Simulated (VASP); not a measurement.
# ZrC in VASP: further runs

The runs below take ZrC through relaxation of cell and atoms, single point, with PBE.

All numbers are computed with VASP 6.6.1; they aren't measurements. Logs are shortened: lines on timing, memory, paths and dates and some standing lists are left out, and cuts for length are marked.

## Step 1: The cell of the first run

The structure is tetragonal, space group P4/mmm (No. 123). The conventional cell has a = 2.849 Å, b = 2.849 Å, c = 3.076 Å, α = 90.00°, β = 90.00°, γ = 90.00°. Within 3.3 Å of Zr (site symmetry 4/mmm) lie 8 C at 2.53 Å and 6 Zr at 2.85 to 3.08 Å. C (site symmetry 4/mmm) has 8 Zr at 2.53 Å and 6 C at 2.85 to 3.08 Å within 3.3 Å.

The cell was generated, and may not be a known phase.

## Step 2: Relaxation of cell and atoms, PBE

Contents of INCAR:

```
ALGO = Normal
EDIFF = 1E-7
EDIFFG = -0.04
ENCUT = 600
GGA = PE
GGA_COMPAT = False
IBRION = 2
ISIF = 3
ISMEAR = 0
LASPH = True
LCHARG = False
LREAL = False
LWAVE = False
NELM = 120
NELMIN = 4
NSW = 90
PREC = Accurate
SIGMA = 0.1
```

Contents of KPOINTS:

```
k-points
0
Gamma
  6 6 6
```

Contents of POSCAR:

```
ZrC
1.0
    2.8487695122      0.0000000000      0.0000000000
    0.0000000000      2.8487695122      0.0000000000
    0.0000000000      0.0000000000      3.0759529674
Zr C
1 1
Direct
    0.5000000000      0.5000000000      0.0000000000
    0.0000000000      0.0000000000      0.5000000000
```

Potentials or basis: VASP PAW PBE potentials, release 64 (Zr_sv, C).

Launch:

```
> cat potpaw_PBE.64/Zr_sv/POTCAR potpaw_PBE.64/C/POTCAR > POTCAR
> mpirun -np 1 vasp_std > vasp.out
```

OUTCAR:

```text
EDIFF = 1E-7
   EDIFFG = -0.04
   ENCUT = 600
   GGA = PE
   IBRION = 2
   ISIF = 3
   ISMEAR = 0
   LASPH = True
   LREAL = False
   NELM = 120
   NELMIN = 4
   NSW = 90
   PREC = Accurate

 ion  position               nearest neighbor table
   1  0.500  0.500  0.000-   2 2.53   2 2.53   2 2.53   2 2.53   2 2.53   2 2.53   2 2.53   2 2.53

   2  0.000  0.000  0.500-   1 2.53   1 2.53   1 2.53   1 2.53   1 2.53   1 2.53   1 2.53   1 2.53

  LATTYP: Found a simple tetragonal cell.
 ALAT       =     2.8487695122
 C/A-ratio  =     1.0797479242

  Lattice vectors:

 A1 = (   2.8487695122,   0.0000000000,   0.0000000000)
 A2 = (   0.0000000000,   2.8487695122,   0.0000000000)
 A3 = (   0.0000000000,   0.0000000000,   3.0759529674)

Analysis of symmetry for initial positions (statically):
=====================================================================
 Subroutine PRICEL returns:
 Original cell was already a primitive cell.

 Routine SETGRP: Setting up the symmetry group for a
 simple tetragonal supercell.

 Subroutine GETGRP returns: Found 16 space group operations
 (whereof 16 operations were pure point group operations)
 out of a pool of 16 trial point group operations.

The static configuration has the point symmetry D_4h.

Analysis of symmetry for dynamics (positions and initial velocities):
=====================================================================
 Subroutine PRICEL returns:
 Original cell was already a primitive cell.

 Routine SETGRP: Setting up the symmetry group for a
 simple tetragonal supercell.

 Subroutine GETGRP returns: Found 16 space group operations
 (whereof 16 operations were pure point group operations)
 out of a pool of 16 trial point group operations.

The dynamic configuration has the point symmetry D_4h.

 Subroutine INISYM returns: Found 16 space group operations
 (whereof 16 operations are pure point group operations),
 and found     1 'primitive' translations

----------------------------------------------------------------------------------------

                                     Primitive cell

  volume of cell :      24.9629

  direct lattice vectors                    reciprocal lattice vectors
     2.848769512  0.000000000  0.000000000     0.351028750  0.000000000  0.000000000
     0.000000000  2.848769512  0.000000000     0.000000000  0.351028750  0.000000000
     0.000000000  0.000000000  3.075952967     0.000000000  0.000000000  0.325102500

  length of vectors
     2.848769512  2.848769512  3.075952967     0.351028750  0.351028750  0.325102500

  position of ions in fractional coordinates (direct lattice)
     0.500000000  0.500000000  0.000000000
     0.000000000  0.000000000  0.500000000

  ion indices of the primitive-cell ions
   primitive index   ion index
                 1           1
                 2           2

----------------------------------------------------------------------------------------

 KPOINTS: k-points

Automatic generation of k-mesh.
 Grid dimensions read from file:
 generate k-points for:    6    6    6

 Generating k-lattice:

  Cartesian coordinates                     Fractional coordinates (reciprocal lattice)
     0.058504792  0.000000000  0.000000000     0.166666667  0.000000000  0.000000000
     0.000000000  0.058504792  0.000000000     0.000000000  0.166666667  0.000000000
     0.000000000  0.000000000  0.054183750     0.000000000  0.000000000  0.166666667

  Length of vectors
     0.058504792  0.058504792  0.054183750

  Shift w.r.t. Gamma in fractional coordinates (k-lattice)
     0.000000000  0.000000000  0.000000000

 Subroutine IBZKPT returns following result:
 ===========================================

 Found     40 irreducible k-points:

 Following reciprocal coordinates:
            Coordinates               Weight
  0.000000  0.000000  0.000000      1.000000
  0.166667  0.000000  0.000000      4.000000
  0.333333  0.000000  0.000000      4.000000
  0.500000  0.000000  0.000000      2.000000
  0.166667  0.166667  0.000000      4.000000
  0.333333  0.166667  0.000000      8.000000
[... 16 lines left out ...]
  0.333333  0.000000  0.333333      8.000000
  0.500000  0.000000  0.333333      4.000000
 [... further k-points ...]
   k-points           NKPTS =     40   k-points in BZ     NKDIM =     40   number of bands    NBANDS=     12
   number of dos      NEDOS =    301   number of ions     NIONS =      2
   total plane-waves  NPLWV =  16128
   dimension x,y,z NGX =    24 NGY =   24 NGZ =   28
   dimension x,y,z NGXF=    48 NGYF=   48 NGZF=   56
   ions per type =               1   1
   NGX,Y,Z   is equivalent  to a cutoff of  14.01, 14.01, 15.13 a.u.
   NGXF,Y,Z  is equivalent  to a cutoff of  28.01, 28.01, 30.27 a.u.
 SYSTEM =  unknown system
   PREC   = accura    normal or accurate (medium, high low for compatibility)
   ISTART =      0    job   : 0-new  1-cont  2-samecut
   ICHARG =      2    charge: 1-file 2-atom 10-const
[... 67 lines left out ...]

 VOLUME and BASIS-vectors are now :
 -----------------------------------------------------------------------------
  energy-cutoff  :      600.00
  volume of cell :       24.96
      direct lattice vectors                 reciprocal lattice vectors
     2.848769512  0.000000000  0.000000000     0.351028750  0.000000000  0.000000000
     0.000000000  2.848769512  0.000000000     0.000000000  0.351028750  0.000000000
     0.000000000  0.000000000  3.075952967     0.000000000  0.000000000  0.325102500

 POSITION                                       TOTAL-FORCE (eV/Angst)
 -----------------------------------------------------------------------------------
      1.42438      1.42438      0.00000         0.000000      0.000000      0.000000
      0.00000      0.00000      1.53798         0.000000      0.000000      0.000000
 -----------------------------------------------------------------------------------
    total drift:                                0.000000     -0.000000     -0.000000

  FREE ENERGIE OF THE ION-ELECTRON SYSTEM (eV)
  ---------------------------------------------------
  free  energy   TOTEN  =       -17.0010516041 eV

  energy  without entropy=      -16.9897820792  energy(sigma->0) =      -16.99541684

--------------------------------------- Ionic step        2  -------------------------------------------

 number of electron      15.9999999 magnetization

 Free energy of the ion-electron system (eV)
  ---------------------------------------------------
  ext. energy  EPLUGINS =         0.00000000
  ---------------------------------------------------
  free energy    TOTEN  =       -17.00593011 eV

  energy without entropy =      -16.99603927  energy(sigma->0) =      -17.00098469

 E-fermi :  10.5234     XC(G=0): -12.4444

 val. band max:       10.5012257243   @ k =   0.3333   0.0000   0.1667
 cond. band min:      10.5563997324   @ k =   0.5000   0.1667   0.1667
 fundamental gap:      0.0551740081
 Fermi energy:        10.5233971120

 k-point     1 :       0.0000    0.0000    0.0000
  band No.  band energies     occupation
      1     -38.1790      2.00000
      2     -15.7987      2.00000
      3     -15.5427      2.00000
      4     -15.5427      2.00000
      5      -1.3880      2.00000
      6       8.4715      2.00000
      7       8.5067      2.00000
      8      11.1068      0.00000
      9      11.8987      0.00000
     10      11.8987      0.00000
     11      15.5306      0.00000
     12      15.5306      0.00000

 k-point     2 :       0.1667    0.0000    0.0000
  band No.  band energies     occupation
      1     -38.1356      2.00000
      2     -15.9402      2.00000
      3     -15.7583      2.00000
      4     -15.5065      2.00000
      5      -0.8525      2.00000
      6       8.2364      2.00000
      7       8.7555      2.00000
      8      10.3560      1.98209
      9      11.2909      0.00000
     10      11.9067      0.00000
     11      15.6582      0.00000
     12      16.1628      0.00000
[... 301 lines left out ...]
 k-point    23 :       0.3333    0.0000    0.3333
  band No.  band energies     occupation
      1     -37.9788      2.00000
      2     -16.5504      2.00000
      3     -16.3500      2.00000
      4     -15.3756      2.00000
      5       0.6495      2.00000
      6       6.7923      2.00000
      7       8.3320      2.00000
      8      10.5887      0.35585
      9      11.0000      0.00000
     10      13.8897      0.00000
     11      15.4312      0.00000
     12      15.7225      0.00000

 k-point    24 :       0.5000    0.0000    0.3333
  band No.  band energies     occupation
      1     -37.9350      2.00000
      2     -16.8736      2.00000
      3     -16.2873      2.00000
      4     -15.3414      2.00000
      5       0.6990      2.00000
      6       6.8668      2.00000
      7       8.4312      2.00000
      8      10.2937      1.99884
      9      11.2061      0.00000
     10      14.1277      0.00000
     11      14.9317      0.00000
     12      15.5575      0.00000

 [... further k-points ...]

------------------------ aborting loop because EDIFF is reached ----------------------------------------

  FORCE on cell =-STRESS in cart. coord.  units (eV):
  Direction    XX          YY          ZZ          XY          YZ          ZX
  --------------------------------------------------------------------------------------
  -------------------------------------------------------------------------------------
  Total        0.0568181      0.0568181     -0.0350371      0.0000000     -0.0000000      0.0000000
  in kB        3.6584502      3.6584502     -2.2559988      0.0000000     -0.0000000      0.0000000
  external PRESSURE =       1.6869672 kB  Pullay stress =       0.0000000 kB

 VOLUME and BASIS-vectors are now :
 -----------------------------------------------------------------------------
  energy-cutoff  :      600.00
  volume of cell :       24.88
      direct lattice vectors                 reciprocal lattice vectors
     2.862537158  0.000000000  0.000000000     0.349340443  0.000000000  0.000000000
     0.000000000  2.862537158  0.000000000     0.000000000  0.349340443  0.000000000
    -0.000000000  0.000000000  3.036670166    -0.000000000  0.000000000  0.329308073

 POSITION                                       TOTAL-FORCE (eV/Angst)
 -----------------------------------------------------------------------------------
      1.43127      1.43127      0.00000         0.000000      0.000000      0.000000
     -0.00000      0.00000      1.51834        -0.000000      0.000000      0.000000
 -----------------------------------------------------------------------------------
    total drift:                                0.000000     -0.000000     -0.000000

  FREE ENERGIE OF THE ION-ELECTRON SYSTEM (eV)
  ---------------------------------------------------
  free  energy   TOTEN  =       -17.0059301122 eV

  energy  without entropy=      -16.9960392717  energy(sigma->0) =      -17.00098469

 reached required accuracy - stopping structural energy minimisation
```

Wall time 12 s (1 thread of Intel Xeon 8481C, shared host); peak memory 0.16 GiB.

Results:

```
Free energy                           : -17.0059 eV
Relaxed volume                        : 12.44 Å³/atom
Relaxed cell                          : a = 2.863 Å, b = 2.863 Å, c = 3.037 Å, α = 90.00°, β = 90.00°, γ = 90.00°
Space group after relaxing (to 0.1 Å) : P4/mmm (No. 123)
Energy gained by relaxing             : 2.4 meV/atom
Ionic steps                           : 2
Pressure after relaxing               : 0.2 GPa
Band gap on the k mesh                : zero (bands 8 and 9 overlap by 1.45 eV)
```

The path:
```csv
step,energy change (eV),largest force (eV/Å),pressure (GPa),volume (Å³)
1,0.0000,0.0000,-0.28,24.96
2,-0.0049,0.0000,0.17,24.88
```

Final structure:
```
Zr C
1.0
     2.86254    0.00000    0.00000
     0.00000    2.86254    0.00000
     0.00000    0.00000    3.03667
Zr C
1 1
Direct
  0.50000 0.50000 0.00000
  0.00000 0.00000 0.50000
```

Caveat: the k points lie up to 0.37 Å⁻¹ apart in the final cell, too coarse for converged energies and pressures of a metal.

## Step 3: Single point, PBE

Contents of INCAR:

```
SYSTEM = ZrC
PREC     = Accurate       ! precision mode
ENCUT    = 600            ! plane-wave cutoff, eV
EDIFF    = 1E-6           ! SCF threshold, eV
ISMEAR   = 0              ! smearing method
SIGMA    = 0.1            ! smearing width, eV
LREAL    = .False.        ! projectors in reciprocal space
LASPH    = .True.         ! aspherical terms in the spheres
NELM     = 120            ! most SCF steps
ALGO     = Normal         ! electronic algorithm
ISIF     = 2              ! what is computed and relaxed
LWAVE    = .False.        ! write WAVECAR
LCHARG   = .False.        ! write CHGCAR
GGA      = PE             ! functional
NBANDS   = 15             ! bands
GGA_COMPAT= .False.
```

Contents of KPOINTS:

```
Automatic mesh
0
Gamma
  6 6 4
  0 0 0
```

Contents of POSCAR:

```
ZrC
1.0
    2.8487695122      0.0000000000      0.0000000000
    0.0000000000      2.8487695122      0.0000000000
    0.0000000000      0.0000000000      3.0759529674
Zr C
1 1
Direct
    0.5000000000      0.5000000000      0.0392244133
    0.0000000000      0.0000000000      0.5392591867
```

Potentials or basis: VASP PAW PBE potentials, release 64 (Zr_sv, C).

Launch:

```
> cat potpaw_PBE.64/Zr_sv/POTCAR potpaw_PBE.64/C/POTCAR > POTCAR
> mpirun -np 1 vasp_std > vasp.out
```

Wall time 14 s (1 thread of Intel Xeon 8481C, shared host); peak memory 0.15 GiB.

The run converged. Its results:

```yaml
Free_energy: -17.0077 eV
Pressure: 0.0 GPa
Band_gap_on_the_k_mesh: zero (bands 8 and 9 overlap by 1.10 eV)
```

Levels at points of the mesh, in eV from the Fermi level:
```tsv
k point	band 4	band 5	band 6	band 7	band 8	band 9	band 10	band 11	band 12	band 13
(0.00, 0.00, 0.00)	-26.06	-12.01	-2.09	-2.06	0.31	1.33	1.33	4.93	4.93	5.67
(0.50, 0.00, 0.00)	-25.91	-9.14	-5.78	-2.10	-0.84	-0.65	5.50	6.43	7.05	7.42
(0.50, 0.50, 0.00)	-26.07	-9.76	-2.36	-2.36	-0.27	1.16	1.83	1.83	3.08	8.00
(0.00, 0.00, 0.50)	-25.98	-9.58	-5.81	-1.34	-0.79	-0.79	4.82	5.97	7.77	7.77
(0.50, 0.00, 0.50)	-25.84	-10.20	-2.68	-2.13	-0.91	2.00	2.62	3.24	4.41	6.91
(0.50, 0.50, 0.50)	-26.75	-7.47	-5.54	-5.39	-5.39	7.07	8.13	8.22	8.34	8.34
```

Caveat: the k points lie up to 0.51 Å⁻¹ apart, too coarse for converged energies and pressures of a metal.

## Step 4: Single point, PBE, collinear spin

This run uses another cell than the first one, of 12.45 Å³/atom.

Contents of INCAR:

```
  PREC = Accurate
  ENCUT = 600
  EDIFF = 1E-6
  ISMEAR = 0
  SIGMA = 0.1
  LREAL = False
  LASPH = True
  NELM = 200
  ALGO = Normal
  ISIF = 2
  LWAVE = False
  LCHARG = False
  ISPIN = 2
  MAGMOM = 1 0
  LORBIT = 11
  LMAXMIX = 4
  GGA = PE
  NBANDS = 19
  GGA_COMPAT = False
```

Contents of KPOINTS:

```
regular mesh
0
Gamma
  6 6 6
```

Contents of POSCAR:

```
ZrC
1.0
    2.8869800985      0.0000000000      0.0000000000
    0.0000000000      2.8869800985      0.0000000000
    0.0000000000      0.0000000000      2.9880207248
Zr C
1 1
Direct
    0.5000000000      0.5000000000      0.0000000000
    0.0000000000      0.0000000000      0.5000000000
```

Launch:

```
> cat potpaw_PBE.64/Zr_sv/POTCAR potpaw_PBE.64/C/POTCAR > POTCAR
> mpirun -np 1 vasp_std > vasp.out
```

Wall time 35 s (1 thread of Intel Xeon 8481C, shared host); peak memory 0.17 GiB.

The run converged. Its results:

| Property | Result |
| --- | --- |
| Free energy | -17.0042 eV |
| Pressure | 0.1 GPa |
| Band gap on the k mesh | zero (filled and empty bands overlap) |
| Net moment | 0.00 μB per cell |
| Valence electrons inside the program's atomic spheres | Zr 9.91; C 2.27 |

Stress tensor (GPa, compression positive):
```
0.07 0.00 0.00
0.00 0.07 0.00
0.00 0.00 0.15
```

Levels at points of the mesh, in eV from the Fermi level:
Spin up:
```
           k point  band 4  band 5  band 6  band 7  band 8  band 9  band 10  band 11  band 12  band 13
(0.00, 0.00, 0.00)  -26.08  -11.88   -2.01   -1.98    0.81    1.28     1.28     5.09     5.09     5.44
(0.50, 0.00, 0.00)  -25.94   -9.07   -5.70   -1.52   -0.86   -0.85     5.60     6.24     7.38     7.54
(0.50, 0.50, 0.00)  -25.96   -9.82   -2.25   -2.25   -0.46    1.59     2.27     2.27     3.74     7.71
(0.00, 0.00, 0.50)  -25.98   -9.28   -5.71   -1.09   -0.93   -0.93     5.54     5.82     7.72     7.72
(0.50, 0.00, 0.50)  -25.86  -10.02   -2.40   -2.14   -0.75    1.97     2.63     2.92     4.35     7.25
(0.50, 0.50, 0.50)  -26.84   -7.35   -5.40   -5.34   -5.34    7.42     7.88     8.52     8.57     8.57
```
Spin down:
| k point | band 5 | band 6 | band 7 | band 8 | band 9 | band 10 | band 11 | band 12 |
| --- | --- | --- | --- | --- | --- | --- | --- | --- |
| (0.00, 0.00, 0.00) | -11.88 | -2.01 | -1.98 | 0.81 | 1.28 | 1.28 | 5.09 | 5.09 |
| (0.50, 0.00, 0.00) | -9.07 | -5.70 | -1.52 | -0.86 | -0.85 | 5.60 | 6.24 | 7.38 |
| (0.50, 0.50, 0.00) | -9.82 | -2.25 | -2.25 | -0.46 | 1.59 | 2.27 | 2.27 | 3.74 |
| (0.00, 0.00, 0.50) | -9.28 | -5.71 | -1.09 | -0.93 | -0.93 | 5.54 | 5.82 | 7.72 |
| (0.50, 0.00, 0.50) | -10.02 | -2.40 | -2.14 | -0.75 | 1.97 | 2.63 | 2.92 | 4.35 |
| (0.50, 0.50, 0.50) | -7.35 | -5.40 | -5.34 | -5.34 | 7.42 | 7.88 | 8.52 | 8.57 |

Caveat: the k points lie up to 0.36 Å⁻¹ apart, too coarse for converged energies and pressures of a metal.

## Step 5: Single point, PBE

This run uses another cell than the first one, of 12.45 Å³/atom.

Contents of INCAR:

```
PREC = Accurate
ENCUT = 600
EDIFF = 1E-6
ISMEAR = 0
SIGMA = 0.1
LREAL = F
LASPH = T
NELM = 120
ALGO = Normal
ISIF = 2
LWAVE = F
LCHARG = F
GGA = PE
NBANDS = 15
GGA_COMPAT = F
```

KPOINTS is that of step 4.

POSCAR is that of step 4.

Launch:

```
> cat potpaw_PBE.64/Zr_sv/POTCAR potpaw_PBE.64/C/POTCAR > POTCAR
> mpirun -np 1 vasp_std > vasp.out
```

It took 7.3 s on 1 thread of Intel Xeon 8481C, shared host; peak memory 0.15 GiB.

The run converged. Its results:

| Quantity | Value |
| --- | --- |
| Free energy | -17.0042 eV |
| Pressure | 0.1 GPa |
| Band gap on the k mesh | zero (bands 8 and 9 overlap by 1.74 eV) |

Stress tensor (GPa, compression positive):
```
0.06 0.00 0.00
0.00 0.06 0.00
0.00 0.00 0.15
```

Levels at points of the mesh, in eV from the Fermi level:
| k point | band 4 | band 5 | band 6 | band 7 | band 8 | band 9 | band 10 | band 11 | band 12 | band 13 |
| --- | --- | --- | --- | --- | --- | --- | --- | --- | --- | --- |
| (0.00, 0.00, 0.00) | -26.08 | -11.88 | -2.01 | -1.98 | 0.81 | 1.28 | 1.28 | 5.09 | 5.09 | 5.44 |
| (0.50, 0.00, 0.00) | -25.94 | -9.07 | -5.70 | -1.52 | -0.86 | -0.85 | 5.60 | 6.24 | 7.38 | 7.54 |
| (0.50, 0.50, 0.00) | -25.96 | -9.82 | -2.25 | -2.25 | -0.46 | 1.59 | 2.27 | 2.27 | 3.74 | 7.71 |
| (0.00, 0.00, 0.50) | -25.98 | -9.28 | -5.71 | -1.09 | -0.93 | -0.93 | 5.54 | 5.82 | 7.72 | 7.72 |
| (0.50, 0.00, 0.50) | -25.86 | -10.02 | -2.40 | -2.14 | -0.75 | 1.97 | 2.63 | 2.92 | 4.35 | 7.25 |
| (0.50, 0.50, 0.50) | -26.84 | -7.35 | -5.40 | -5.34 | -5.34 | 7.42 | 7.88 | 8.52 | 8.57 | 8.57 |

Caveat: the k points lie up to 0.36 Å⁻¹ apart, too coarse for converged energies and pressures of a metal.

## Step 6: The runs side by side

| task | spin | cell | k mesh | gap on the mesh (eV) | pressure (GPa) |
| --- | --- | --- | --- | --- | --- |
| relaxation of cell and atoms | off | relaxed from a = 2.849, b = 2.849, c = 3.076 Å, 2 atoms | 6 × 6 × 6 | none | 0.2 |
| single point | off | a = 2.849, b = 2.849, c = 3.076 Å, 2 atoms | 6 × 6 × 4 | none | 0.0 |
| single point | collinear | a = 2.887, b = 2.887, c = 2.988 Å, 2 atoms | 6 × 6 × 6 | none | 0.1 |
| single point | off | a = 2.887, b = 2.887, c = 2.988 Å, 2 atoms | 6 × 6 × 6 | none | 0.1 |

Alike in all rows: level PBE; potentials or basis VASP PAW PBE potentials, release 64 (Zr_sv, C); cutoff (eV) 600; smearing gaussian 0.1 eV.

Caveats: all runs use coarse meshes.

Total energies depend on the potentials used, so only differences within one code and one set of settings carry meaning.

The gap in the log of VASP goes by the Fermi energy; the results here count the filled bands.